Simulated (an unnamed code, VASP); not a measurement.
**LiNbO3: VASP beside the unnamed code**

INCAR

```
SYSTEM = LiNbO3
ALGO     = Normal         ! electronic algorithm
EDIFF    = 1E-6           ! SCF threshold, eV
ENCUT    = 520            ! plane-wave cutoff, eV
GGA      = PE             ! functional
ISIF     = 2              ! what is computed and relaxed
ISMEAR   = 0              ! smearing method
LASPH    = .TRUE.         ! aspherical terms in the spheres
LCHARG   = .TRUE.         ! write CHGCAR
LELF     = .TRUE.         ! ELF
LREAL    = .FALSE.        ! projectors in reciprocal space
LVHAR    = .TRUE.       
LWAVE    = .FALSE.        ! write WAVECAR
NBANDS   = 45             ! bands
NELM     = 60             ! most SCF steps
PREC     = Accurate       ! precision mode
SIGMA    = 0.05           ! smearing width, eV
```

File KPOINTS:

```
k-points
0
G
  6 6 6
  0 0 0
```

Contents of POSCAR:

```
LiNbO3
1.0
    2.5670568662      1.4820909727      4.6215840725
   -2.5670568662      1.4820909727      4.6215840725
    0.0000000000     -2.9641819454      4.6215840725
Li Nb O
2 2 6
Direct
    0.2815913687      0.2815913687      0.2815913687
    0.7815913687      0.7815913687      0.7815913687
    0.0004900497      0.0004900497      0.0004900497
    0.5004900497      0.5004900497      0.5004900497
    0.1104619503      0.3580262714      0.7211003599
    0.7211003599      0.1104619503      0.3580262714
    0.3580262714      0.7211003599      0.1104619503
    0.2211003599      0.8580262714      0.6104619503
    0.8580262714      0.6104619503      0.2211003599
    0.6104619503      0.2211003599      0.8580262714
```

Input for the unnamed code:

```yaml
crystal:
  lattice:
    - [2.5670568662, 1.4820909727, 4.6215840725]
    - [-2.5670568662, 1.4820909727, 4.6215840725]
    - [0.0, -2.9641819454, 4.6215840725]
  atoms:
    - { symbol: Li, position: [0.2815913687, 0.2815913687, 0.2815913687] }
    - { symbol: Li, position: [0.7815913687, 0.7815913687, 0.7815913687] }
    - { symbol: Nb, position: [0.0004900497, 0.0004900497, 0.0004900497] }
    - { symbol: Nb, position: [0.5004900497, 0.5004900497, 0.5004900497] }
    - { symbol: O, position: [0.1104619503, 0.3580262714, 0.7211003599] }
    - { symbol: O, position: [0.7211003599, 0.1104619503, 0.3580262714] }
    - { symbol: O, position: [0.3580262714, 0.7211003599, 0.1104619503] }
    - { symbol: O, position: [0.2211003599, 0.8580262714, 0.6104619503] }
    - { symbol: O, position: [0.8580262714, 0.6104619503, 0.2211003599] }
    - { symbol: O, position: [0.6104619503, 0.2211003599, 0.8580262714] }
basis:
  ecutwfc: 520.0
kpoints:
  mp_grid: { grid: [6, 6, 6] }
hamiltonian:
  xc: pbe
  pseudopotentials: { kind: paw, paw: { folder: soft_1 } }
scf:
  occupations: { method: gaussian, width: 0.05 }
output:
  forces: true
  stress: true
  eigenvalues: true
```

Alike in both runs: task single point; functional PBE; k mesh 6 × 6 × 6; occupations gaussian, width 0.05 eV; no spin polarisation.

|  | VASP | unnamed code |
| --- | --- | --- |
| version | VASP 6.6.1 | unnamed code |
| potentials or method | VASP PAW PBE potentials, release 64 (Li_sv, Nb_sv, O) | scalar-relativistic, plane waves, PAW |
| plane-wave cutoff (eV) | 520 | 520 |
| valence electrons in the cell | 68 | 68 |

The unnamed code gave:

| Quantity | Value |
| --- | --- |
| gap on the k mesh at the Fermi level (eV) | 3.73 |
| least direct gap on the mesh (eV) | 3.75 |
| rms of the force components (eV/Å) | 0.223 |

Problem. Which values does VASP return?

Solution. gap on the k mesh at the Fermi level (eV): 3.72; least direct gap on the mesh (eV): 3.73; rms of the force components (eV/Å): 0.228.

Atom by atom the forces differ by 0.013 eV/Å (rms over components).

Noted on VASP's run: the cutoff is under 1.25 times that of the potentials, so the pressure is a little rough.

Cost of the runs:

|  | VASP | unnamed code |
| --- | --- | --- |
| wall time | not given | 5.1 s |
| run on | 1 core | 4 threads |
| processor | Intel Xeon 6975P-C (Granite Rapids) | Arm Neoverse V1 |
| launch command | `mpirun -np 1 vasp_std > vasp.out` | `dft run input.yaml --threads 4 --pin off --max-ram 8192MiB --backend cpu --events-out ev --progress --plain --runs-dir out` |

Each time is that of a single run on a shared host, so it is rough. A time includes anything else that the run computed. The unnamed code was a development build.
